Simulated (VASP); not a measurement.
# BN (P6_3mc) in VASP: further runs, part 2 of 3

VASP 6.6.1.

## 3. Single point, r2SCAN (strain +0.000 along x and y, -0.015 along z)

Input file POSCAR:

```
BN
1.0
    2.5439665234      0.0000000000      0.0000000000
   -1.2719832617      2.2031396356      0.0000000000
    0.0000000000      0.0000000000      4.1446287606
B N
2 2
Direct
    0.6666666667      0.3333333333      0.9997995909
    0.3333333333      0.6666666667      0.4997995909
    0.6666666667      0.3333333333      0.6252004091
    0.3333333333      0.6666666667      0.1252004091
```

Input file INCAR.step1:

```
PREC     = Accurate       # precision mode
ENCUT    = 1460           # plane-wave cutoff, eV
ISMEAR   = 0              # smearing method
SIGMA    = 0.05           # smearing width, eV
LREAL    = F              # projectors in reciprocal space
LASPH    = T              # aspherical terms in the spheres
NELM     = 120            # most SCF steps
NBANDS   = 16             # bands
GGA      = PE             # functional
ALGO     = Normal         # electronic algorithm
EDIFF    = 1E-5           # SCF threshold, eV
LWAVE    = T              # write WAVECAR
LCHARG   = F              # write CHGCAR
GGA_COMPAT= F
```

Input file INCAR.step2:

```
PREC     = Accurate       # precision mode
ENCUT    = 1460           # plane-wave cutoff, eV
EDIFF    = 1E-6           # SCF threshold, eV
ISMEAR   = 0              # smearing method
SIGMA    = 0.05           # smearing width, eV
LREAL    = F              # projectors in reciprocal space
LASPH    = T              # aspherical terms in the spheres
NELM     = 120            # most SCF steps
ALGO     = Normal         # electronic algorithm
ISIF     = 2              # what is computed and relaxed
LWAVE    = F              # write WAVECAR
LCHARG   = F              # write CHGCAR
METAGGA  = R2SCAN         # meta-GGA
LMIXTAU  = T            
NBANDS   = 16             # bands
ISTART   = 1            
GGA_COMPAT= F
```

Input file KPOINTS:

```
Automatic mesh
0
Gamma
  12 12 6
```

Potentials or basis: VASP PAW PBE potentials, release 64 (B_h, N_h).

Run with:

```console
$ cat potpaw_PBE.64/B_h/POTCAR potpaw_PBE.64/N_h/POTCAR > POTCAR
$ cp INCAR.step1 INCAR
$ mpirun -np 1 vasp_std > vasp.out
$ cp INCAR.step2 INCAR
$ mpirun -np 1 vasp_std > vasp.out
```

OUTCAR:

```text
PREC = Accurate
   ENCUT = 1460
   EDIFF = 1E-6
   ISMEAR = 0
   LREAL = F
   LASPH = T
   NELM = 120
   ISIF = 2
   METAGGA = R2SCAN
   ISTART = 1

 ion  position               nearest neighbor table
   1  0.667  0.333  1.000-
   2  0.333  0.667  0.500-
   3  0.667  0.333  0.625-
   4  0.333  0.667  0.125-

  LATTYP: Found a hexagonal cell.
 ALAT       =     2.5439665234
 C/A-ratio  =     1.6291994106

  Lattice vectors:

 A1 = (   2.5439665234,   0.0000000000,   0.0000000000)
 A2 = (  -1.2719832617,   2.2031396356,   0.0000000000)
 A3 = (   0.0000000000,   0.0000000000,   4.1446287606)

Analysis of symmetry for initial positions (statically):
=====================================================================
 Subroutine PRICEL returns:
 Original cell was already a primitive cell.

 Routine SETGRP: Setting up the symmetry group for a
 hexagonal supercell.

[... 170 lines left out ...]

  energy without entropy =      -38.31202837  energy(sigma->0) =      -38.31202837

 E-fermi :   9.5906     XC(G=0): -13.8355

 val. band max:        9.3150777798   @ k =   0.0000   0.0000   0.0000
 cond. band min:      15.0863240806   @ k =   0.3333   0.3333   0.0000
 fundamental gap:      5.7712463009
 Fermi energy:         9.5906313486

 k-point     1 :       0.0000    0.0000    0.0000
  band No.  band energies     occupation
      1     -12.3381      2.00000
      2      -7.8864      2.00000
      3      -2.1092      2.00000
      4       6.9564      2.00000
      5       6.9564      2.00000
      6       9.0868      2.00000
[... 433 lines left out ...]
      3      -0.0035      2.00000
      4       1.6071      2.00000
      5       3.0498      2.00000
      6       4.6955      2.00000
[... 8 lines left out ...]
     15      26.7502      0.00000
     16      27.1145      0.00000

 [... further k-points ...]

------------------------ aborting loop because EDIFF is reached ----------------------------------------

  FORCE on cell =-STRESS in cart. coord.  units (eV):
  Direction    XX          YY          ZZ          XY          YZ          ZX
  --------------------------------------------------------------------------------------
  -------------------------------------------------------------------------------------
  Total        0.0552683      0.0552683      2.3749709      0.0000000      0.0000000      0.0000000
  in kB        3.8119563      3.8119563    163.8060049      0.0000000      0.0000000      0.0000000
  external PRESSURE =      57.1433058 kB  Pullay stress =       0.0000000 kB

 VOLUME and BASIS-vectors are now :
 -----------------------------------------------------------------------------
  energy-cutoff  :     1460.00
  volume of cell :       23.23
      direct lattice vectors                 reciprocal lattice vectors
     2.543966523  0.000000000  0.000000000     0.393086934  0.226948847  0.000000000
    -1.271983262  2.203139636  0.000000000     0.000000000  0.453897694  0.000000000
     0.000000000  0.000000000  4.144628761     0.000000000  0.000000000  0.241276133

 POSITION                                       TOTAL-FORCE (eV/Angst)
 -----------------------------------------------------------------------------------
      1.27198      0.73438      4.14380         0.000000     -0.000000      0.006701
     -0.00000      1.46876      2.07148        -0.000000     -0.000000      0.006701
      1.27198      0.73438      2.59122         0.000000     -0.000000     -0.006701
     -0.00000      1.46876      0.51891        -0.000000      0.000000     -0.006701
 -----------------------------------------------------------------------------------
    total drift:                                0.000000      0.000000     -0.006949

  FREE ENERGIE OF THE ION-ELECTRON SYSTEM (eV)
  ---------------------------------------------------
  free  energy   TOTEN  =       -38.3120283727 eV

  energy  without entropy=      -38.3120283727  energy(sigma->0) =      -38.31202837
```

OUTCAR.step1:

```text
PREC = Accurate
   ENCUT = 1460
   ISMEAR = 0
   LREAL = F
[... 688 lines left out ...]
      1.27198      0.73438      4.14380         0.000000     -0.000000      0.022476
     -0.00000      1.46876      2.07148        -0.000000      0.000000      0.022476
      1.27198      0.73438      2.59122        -0.000000      0.000000     -0.022476
     -0.00000      1.46876      0.51891         0.000000     -0.000000     -0.022476
 -----------------------------------------------------------------------------------
    total drift:                                0.000000      0.000000      0.000055

  FREE ENERGIE OF THE ION-ELECTRON SYSTEM (eV)
  ---------------------------------------------------
  free  energy   TOTEN  =       -34.8414460382 eV

  energy  without entropy=      -34.8414460382  energy(sigma->0) =      -34.84144604
```

OSZICAR.step1:

```text
N       E                     dE             d eps       ncg     rms          rms(c)
DAV:   1     0.896149738305E+02    0.89615E+02   -0.15665E+04  2432   0.221E+03
DAV:   2    -0.295628995543E+02   -0.11918E+03   -0.10505E+03  3472   0.306E+02
DAV:   3    -0.367312707294E+02   -0.71684E+01   -0.71035E+01  3384   0.679E+01
DAV:   4    -0.367824136715E+02   -0.51143E-01   -0.51135E-01  2640   0.672E+00
DAV:   5    -0.367827894316E+02   -0.37576E-03   -0.37576E-03  3256   0.582E-01    0.861E+00
DAV:   6    -0.349928152385E+02    0.17900E+01   -0.22128E+00  3048   0.132E+01    0.328E+00
DAV:   7    -0.348682855182E+02    0.12453E+00   -0.42654E-01  3232   0.512E+00    0.178E+00
DAV:   8    -0.348426363610E+02    0.25649E-01   -0.54471E-02  2896   0.208E+00    0.286E-01
DAV:   9    -0.348412736312E+02    0.13627E-02   -0.45184E-03  3000   0.728E-01    0.136E-01
DAV:  10    -0.348414379959E+02   -0.16436E-03   -0.80825E-04  2800   0.288E-01    0.350E-02
DAV:  11    -0.348414473812E+02   -0.93853E-05   -0.12367E-04  3184   0.108E-01    0.151E-02
DAV:  12    -0.348414460382E+02    0.13430E-05   -0.13481E-05  1512   0.388E-02
   1 F= -.34841446E+02 E0= -.34841446E+02  d E =-.103822E-21
```

It took 4 min on 1 thread of Intel Xeon Platinum 8488C (Sapphire Rapids), shared host; peak memory 0.3 GiB.

What came out:

| Property | Result |
| --- | --- |
| Free energy | -38.3120 eV |
| Pressure | 5.7 GPa |
| Largest force | 0.007 eV/Å |
| Band gap on the k mesh | 5.77 eV (least direct gap 8.97 eV) |

Forces in eV/Å, atoms in the order of the input:
```
B    0.000  0.000  0.007
B    0.000  0.000  0.007
N    0.000  0.000 -0.007
N    0.000  0.000 -0.007
```

Caveat: the cell differs from its parent crystal (strain +0.000 along x and y, -0.015 along z); the stress differs along the axes, from 0 to 16 GPa; the PAW data sets were made with another functional, which shifts forces and pressure a little. A k mesh can miss the band edges.

## 4. Single point, r2SCAN (strain +0.000 along x and y, +0.015 along z)

POSCAR: that of step 3 with these lines changed.

```diff
@@ -4,3 +4,3 @@
    -1.2719832617      2.2031396356      0.0000000000
-    0.0000000000      0.0000000000      4.1446287606
+    0.0000000000      0.0000000000      4.2708611086
 B N
```

Input file INCAR.step1:

```
SYSTEM = BN
PREC = Accurate
ENCUT = 1460
ISMEAR = 0
SIGMA = 0.05
LREAL = .FALSE.
LASPH = .TRUE.
NELM = 120
NBANDS = 16
GGA = PE
ALGO = Normal
EDIFF = 1E-5
LWAVE = .TRUE.
LCHARG = .FALSE.
GGA_COMPAT = .FALSE.
```

Input file INCAR.step2:

```
SYSTEM = BN
PREC = Accurate
ENCUT = 1460
EDIFF = 1E-6
ISMEAR = 0
SIGMA = 0.05
LREAL = .FALSE.
LASPH = .TRUE.
NELM = 120
ALGO = Normal
ISIF = 2
LWAVE = .FALSE.
LCHARG = .FALSE.
METAGGA = R2SCAN
LMIXTAU = .TRUE.
NBANDS = 16
ISTART = 1
GGA_COMPAT = .FALSE.
```

Input file KPOINTS:

```
regular mesh
0
G
  12 12 6
  0 0 0
```

Run with:

```console
$ cat potpaw_PBE.64/B_h/POTCAR potpaw_PBE.64/N_h/POTCAR > POTCAR
$ cp INCAR.step1 INCAR
$ mpirun -np 1 vasp_std > vasp.out
$ cp INCAR.step2 INCAR
$ mpirun -np 1 vasp_std > vasp.out
```

It took 3.5 min on 1 thread of Intel Xeon Platinum 8488C (Sapphire Rapids), shared host; peak memory 0.3 GiB.

The run converged. Its results:

| Property | Result |
| --- | --- |
| Free energy | -38.3127 eV |
| Pressure | -6.1 GPa |
| Largest force | 0.036 eV/Å |
| Band gap on the k mesh | 5.70 eV (least direct gap 8.72 eV) |

Forces in eV/Å, atoms in the order of the input:
```
B    0.000  0.000  0.036
B    0.000  0.000  0.036
N    0.000  0.000 -0.036
N    0.000  0.000 -0.036
```

Stress tensor (GPa, compression positive):
```
 -1.35   0.00   0.00
  0.00  -1.35   0.00
  0.00   0.00 -15.62
```

Levels at points of the mesh, in eV from the valence-band top:
| k point | band 4 | band 5 | band 6 | band 7 | band 8 | band 9 | band 10 | band 11 | band 12 | band 13 |
| --- | --- | --- | --- | --- | --- | --- | --- | --- | --- | --- |
| (0.00, 0.00, 0.00) | -2.06 | -2.06 | -0.32 | 0.00 | 0.00 | 8.72 | 9.17 | 9.17 | 10.33 | 11.51 |
| (0.50, 0.00, 0.00) | -8.20 | -7.09 | -5.03 | -4.42 | -2.23 | 7.40 | 8.45 | 11.41 | 12.10 | 13.31 |
| (0.00, 0.00, 0.50) | -6.03 | -1.14 | -1.14 | -1.14 | -1.14 | 10.31 | 10.31 | 10.72 | 10.72 | 10.72 |
| (0.50, 0.00, 0.50) | -10.31 | -3.83 | -3.83 | -3.75 | -3.75 | 7.09 | 7.09 | 10.54 | 10.54 | 15.18 |

Caveat: the cell differs from its parent crystal (strain +0.000 along x and y, +0.015 along z); the stress differs along the axes, from -16 to -1 GPa; the PAW data sets were made with another functional, which shifts forces and pressure a little.

(Continued in part 3 of 3.)
